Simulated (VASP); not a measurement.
# CaO (P6_3/mmc) in VASP: single point with PBEsol

Aim: the single point of CaO with PBEsol.

All numbers are computed with VASP 6.6.1; they aren't measurements. Logs are shortened: lines on timing, memory, paths and dates and some standing lists are left out, and cuts for length are marked.

## 1. The cell of the first run

Symmetry: P6_3/mmc, No. 194, hexagonal system. The conventional cell has a = 3.992 Å, b = 3.992 Å, c = 4.785 Å, α = 90.00°, β = 90.00°, γ = 120.00°. Ca (site symmetry -6m2) has 5 O at 2.30 to 2.39 Å within 3.0 Å. O (site symmetry -6m2) has 5 Ca at 2.30 to 2.39 Å within 3.0 Å.

## 2. Single point, PBEsol

The input, INCAR:

```
  PREC = Accurate
  ENCUT = 600
  EDIFF = 1E-6
  ISMEAR = 0
  SIGMA = 0.1
  LREAL = False
  LASPH = True
  NELM = 120
  ALGO = Normal
  ISIF = 2
  LWAVE = False
  LCHARG = True
  GGA = PS
  LELF = True
  LVHAR = True
  NBANDS = 24
  GGA_COMPAT = False
```

The input, KPOINTS:

```
Automatic mesh
0
Gamma
  6 6 4
```

The input, POSCAR:

```
CaO
1.0
    3.9919758245      0.0000000000      0.0000000000
   -1.9959879122      3.4571524753      0.0000000000
    0.0000000000      0.0000000000      4.7848400100
Ca O
2 2
Direct
    0.3333333300      0.6666666700      0.7500000000
    0.6666666700      0.3333333300      0.2500000000
    0.3333333300      0.6666666700      0.2500000000
    0.6666666700      0.3333333300      0.7500000000
```

Potentials or basis: VASP PAW PBE potentials, release 64 (Ca_sv, O).

Started as:

```sh
> cat potpaw_PBE.64/Ca_sv/POTCAR potpaw_PBE.64/O/POTCAR > POTCAR
> mpirun -np 1 vasp_std > vasp.out
```

OUTCAR:

```text
PREC = Accurate
   ENCUT = 600
   EDIFF = 1E-6
   ISMEAR = 0
   LREAL = False
   LASPH = True
   NELM = 120
   ISIF = 2
   GGA = PS

 ion  position               nearest neighbor table
   1  0.333  0.667  0.750-   4 2.30   4 2.30   4 2.30   3 2.39   3 2.39
   2  0.667  0.333  0.250-   3 2.30   3 2.30   3 2.30   4 2.39   4 2.39
   3  0.333  0.667  0.250-   2 2.30   2 2.30   2 2.30   1 2.39   1 2.39
   4  0.667  0.333  0.750-   1 2.30   1 2.30   1 2.30   2 2.39   2 2.39

  LATTYP: Found a hexagonal cell.
 ALAT       =     3.9919758245
 C/A-ratio  =     1.1986144757

  Lattice vectors:

 A1 = (   3.9919758245,   0.0000000000,   0.0000000000)
 A2 = (  -1.9959879122,   3.4571524753,   0.0000000000)
 A3 = (   0.0000000000,   0.0000000000,   4.7848400100)

Analysis of symmetry for initial positions (statically):
=====================================================================
 Subroutine PRICEL returns:
 Original cell was already a primitive cell.

 Routine SETGRP: Setting up the symmetry group for a
 hexagonal supercell.

 Subroutine GETGRP returns: Found 24 space group operations
 (whereof 12 operations were pure point group operations)
 out of a pool of 24 trial point group operations.

The static configuration has the point symmetry D_3d.
 The point group associated with its full space group is D_6h.

Analysis of symmetry for dynamics (positions and initial velocities):
=====================================================================
 Subroutine PRICEL returns:
 Original cell was already a primitive cell.

 Routine SETGRP: Setting up the symmetry group for a
 hexagonal supercell.

 Subroutine GETGRP returns: Found 24 space group operations
 (whereof 12 operations were pure point group operations)
 out of a pool of 24 trial point group operations.

The dynamic configuration has the point symmetry D_3d.
 The point group associated with its full space group is D_6h.

 Subroutine INISYM returns: Found 24 space group operations
 (whereof 12 operations are pure point group operations),
 and found     1 'primitive' translations

----------------------------------------------------------------------------------------

                                     Primitive cell

  volume of cell :      66.0350

  direct lattice vectors                    reciprocal lattice vectors
     3.991975824  0.000000000  0.000000000     0.250502519  0.144627697  0.000000000
    -1.995987912  3.457152475  0.000000000     0.000000000  0.289255394  0.000000000
     0.000000000  0.000000000  4.784840010     0.000000000  0.000000000  0.208993404

  length of vectors
     3.991975824  3.991975824  4.784840010     0.289255394  0.289255394  0.208993404

  position of ions in fractional coordinates (direct lattice)
     0.333333330  0.666666670  0.750000000
     0.666666670  0.333333330  0.250000000
     0.333333330  0.666666670  0.250000000
     0.666666670  0.333333330  0.750000000

  ion indices of the primitive-cell ions
   primitive index   ion index
                 1           1
                 2           2
                 3           3
                 4           4

----------------------------------------------------------------------------------------

 KPOINTS: Automatic mesh

Automatic generation of k-mesh.
 Grid dimensions read from file:
 generate k-points for:    6    6    4

 Generating k-lattice:

  Cartesian coordinates                     Fractional coordinates (reciprocal lattice)
     0.041750420  0.024104616  0.000000000     0.166666667  0.000000000  0.000000000
     0.000000000  0.048209232  0.000000000     0.000000000  0.166666667  0.000000000
     0.000000000  0.000000000  0.052248351     0.000000000  0.000000000  0.250000000

  Length of vectors
     0.048209232  0.048209232  0.052248351

  Shift w.r.t. Gamma in fractional coordinates (k-lattice)
     0.000000000  0.000000000  0.000000000

 Subroutine IBZKPT returns following result:
 ===========================================

 Found     21 irreducible k-points:

 Following reciprocal coordinates:
            Coordinates               Weight
  0.000000  0.000000  0.000000      1.000000
  0.166667  0.000000  0.000000      6.000000
  0.333333 -0.000000  0.000000      6.000000
  0.500000  0.000000  0.000000      3.000000
  0.166667  0.166667  0.000000      6.000000
  0.333333  0.166667  0.000000     12.000000
[... 13 lines left out ...]
  0.333333  0.166667  0.500000     12.000000
  0.333333  0.333333  0.500000      2.000000
   k-points           NKPTS =     21   k-points in BZ     NKDIM =     21   number of bands    NBANDS=     24
   number of dos      NEDOS =    301   number of ions     NIONS =      4
   total plane-waves  NPLWV =  40960
   dimension x,y,z NGX =    32 NGY =   32 NGZ =   40
   dimension x,y,z NGXF=    64 NGYF=   64 NGZF=   80
   ions per type =               2   2
   NGX,Y,Z   is equivalent  to a cutoff of  13.33, 13.33, 13.90 a.u.
   NGXF,Y,Z  is equivalent  to a cutoff of  26.65, 26.65, 27.80 a.u.
 SYSTEM =  unknown system
   PREC   = accura    normal or accurate (medium, high low for compatibility)
   ISTART =      0    job   : 0-new  1-cont  2-samecut
   ICHARG =      2    charge: 1-file 2-atom 10-const
   ISPIN  =      1    spin polarized calculation?
   LNONCOLLINEAR =      F non collinear calculations
   LSORBIT =      F    spin-orbit coupling
   LASPH  =      T    aspherical Exc in radial PAW
   ENCUT  =  600.0 eV  44.10 Ry    6.64 a.u.   7.97  7.97  9.56*2*pi/ulx,y,z
   NELM   =    120;   NELMIN=  2; NELMDL= -5     # of ELM steps
   EDIFF  = 0.1E-05   stopping-criterion for ELM
   LREAL  =      F    real-space projection
   EDIFFG = 0.1E-04   stopping-criterion for IOM
   NSW    =      0    number of steps for IOM
   IBRION =     -1    ionic relax: 0-MD 1-quasi-New 2-CG
   NFREE  =      0    steps in history (QN), initial steepest desc. (CG)
   ISIF   =      2    stress and relaxation
   ISYM   =      2    0-nonsym 1-usesym 2-fastsym
   POTIM  = 0.5000    time-step for ionic-motion
   TEBEG  =    0.0;   TEEND  =   0.0 temperature during run
   PSTRESS=    0.0 pullay stress
   NELECT =      32.0000    total number of electrons
   NUPDOWN=      -1.0000    fix difference up-down
   EMIN   =  10.00;   EMAX   =-10.00  energy-range for DOS
   EFERMI =   0.00;   METHOD = LEGACY
   ISMEAR =     0;   SIGMA  =   0.10  broadening in eV -4-tet -1-fermi 0-gaus
   EFERMI_NEDOS =   21; number of points for ismear=-14 and -15
   IALGO  =     38    algorithm
   IMIX   =      4    mixing-type and parameters
     AMIX     =   0.40;   BMIX     =  1.00
     AMIX_MAG =   1.60;   BMIX_MAG =  1.00
  volume/ion in A,a.u.               =      16.51       111.41
  Fermi-wavevector in a.u.,A,eV,Ry     =   1.285879  2.429960 22.497037  1.653486
  Thomas-Fermi vector in A             =   2.417987
   LORBIT       =      0    0 simple, 1 ext, 2 COOP (PROOUT), +10 PAW based schemes
   GGA     = PS    functional components
   LHFCALC =     F    Hartree Fock is set to
   AEXX    =    0.0000 exact exchange contribution
   IVDW    =     0    specifies the selected vdW correction
   LEPSILON=     F    determine dielectric tensor
   LRPA    =     F    only Hartree local field effects (RPA)
 non-spin polarized calculation
 Gauss-broadening in eV      SIGMA  =   0.10
  energy-cutoff  :      600.00
  volume of cell :       66.03
 maximum number of plane-waves:      2226
 NGX is ok and might be reduce to    32

 number of electron      32.0000000 magnetization

 Free energy of the ion-electron system (eV)
  ---------------------------------------------------
  ext. energy  EPLUGINS =         0.00000000
  ---------------------------------------------------
  free energy    TOTEN  =       -26.46001367 eV

  energy without entropy =      -26.46001367  energy(sigma->0) =      -26.46001367

 E-fermi :   1.7239     XC(G=0):  -9.6422

 val. band max:        1.1935346040   @ k =   0.0000   0.0000   0.0000
 cond. band min:       4.2260905427   @ k =   0.0000   0.0000   0.0000
 fundamental gap:      3.0325559387
 Fermi energy:         1.7238715466

 k-point     1 :       0.0000    0.0000    0.0000
  band No.  band energies     occupation
      1     -36.2240      2.00000
      2     -36.0887      2.00000
      3     -17.6591      2.00000
      4     -17.4081      2.00000
      5     -17.4081      2.00000
      6     -17.2054      2.00000
[... 16 lines left out ...]
     23       9.6609      0.00000
     24       9.7449      0.00000

 k-point     2 :       0.1667    0.0000    0.0000
  band No.  band energies     occupation
      1     -36.2127      2.00000
      2     -36.0933      2.00000
      3     -17.6212      2.00000
      4     -17.5233      2.00000
      5     -17.4313      2.00000
      6     -17.3458      2.00000
[... 16 lines left out ...]
     23       9.2837      0.00000
     24       9.5564      0.00000

 k-point     3 :       0.3333   -0.0000    0.0000
  band No.  band energies     occupation
      1     -36.1854      2.00000
      2     -36.1073      2.00000
      3     -17.7343      2.00000
      4     -17.5855      2.00000
      5     -17.5252      2.00000
      6     -17.4738      2.00000
[... 16 lines left out ...]
     23       9.4031      0.00000
     24       9.5815      0.00000
[... 433 lines left out ...]
 k-point    20 :       0.3333    0.1667    0.5000
  band No.  band energies     occupation
      1     -36.1418      2.00000
      2     -36.1418      2.00000
      3     -18.0840      2.00000
      4     -18.0840      2.00000
      5     -17.3760      2.00000
      6     -17.3760      2.00000
[... 16 lines left out ...]
     23       9.7401      0.00000
     24       9.7401      0.00000

 k-point    21 :       0.3333    0.3333    0.5000
  band No.  band energies     occupation
      1     -36.1401      2.00000
      2     -36.1401      2.00000
      3     -18.1175      2.00000
      4     -18.1175      2.00000
      5     -17.4071      2.00000
      6     -17.4071      2.00000
[... 16 lines left out ...]
     23       9.7462      0.00000
     24       9.7462      0.00000

------------------------ aborting loop because EDIFF is reached ----------------------------------------

  FORCE on cell =-STRESS in cart. coord.  units (eV):
  Direction    XX          YY          ZZ          XY          YZ          ZX
  --------------------------------------------------------------------------------------
  -------------------------------------------------------------------------------------
  Total       -0.7789768     -0.7789768     -0.8615542     -0.0000000     -0.0000000      0.0000000
  in kB      -18.8999762    -18.8999762    -20.9035161     -0.0000000     -0.0000000      0.0000000
  external PRESSURE =     -19.5678228 kB  Pullay stress =       0.0000000 kB

 VOLUME and BASIS-vectors are now :
 -----------------------------------------------------------------------------
  energy-cutoff  :      600.00
  volume of cell :       66.03
      direct lattice vectors                 reciprocal lattice vectors
     3.991975824  0.000000000  0.000000000     0.250502519  0.144627697  0.000000000
    -1.995987912  3.457152475  0.000000000     0.000000000  0.289255394  0.000000000
     0.000000000  0.000000000  4.784840010     0.000000000  0.000000000  0.208993404

 POSITION                                       TOTAL-FORCE (eV/Angst)
 -----------------------------------------------------------------------------------
     -0.00000      2.30477      3.58863        -0.000000      0.000000      0.000000
      1.99599      1.15238      1.19621         0.000000      0.000000      0.000000
     -0.00000      2.30477      1.19621        -0.000000     -0.000000      0.000000
      1.99599      1.15238      3.58863         0.000000      0.000000      0.000000
 -----------------------------------------------------------------------------------
    total drift:                               -0.000003      0.000001     -0.000000

  FREE ENERGIE OF THE ION-ELECTRON SYSTEM (eV)
  ---------------------------------------------------
  free  energy   TOTEN  =       -26.4600136730 eV

  energy  without entropy=      -26.4600136730  energy(sigma->0) =      -26.46001367
```

Run time: 71 s. Hardware: 1 thread of Intel Xeon 8259CL, shared host; peak memory 0.21 GiB.

What came out:

- Free energy: -26.4600 eV
- Pressure: -2.0 GPa
- Band gap on the k mesh: 3.03 eV

Levels at points of the mesh, in eV from the valence-band top:
```
           k point  band 13  band 14  band 15  band 16  band 17  band 18  band 19  band 20
(0.00, 0.00, 0.00)    -1.16    -1.16    -1.11     0.00     3.03     6.09     6.09     7.68
(0.50, 0.00, 0.00)    -0.86    -0.85    -0.61    -0.39     4.59     5.18     5.19     7.60
(0.00, 0.00, 0.50)    -1.31    -1.31    -1.31    -1.31     4.86     4.86     7.76     7.76
(0.50, 0.00, 0.50)    -1.07    -1.07    -0.77    -0.77     5.26     5.26     7.29     7.29
```

Caveat: the PAW data sets were made with another functional, which shifts forces and pressure a little.
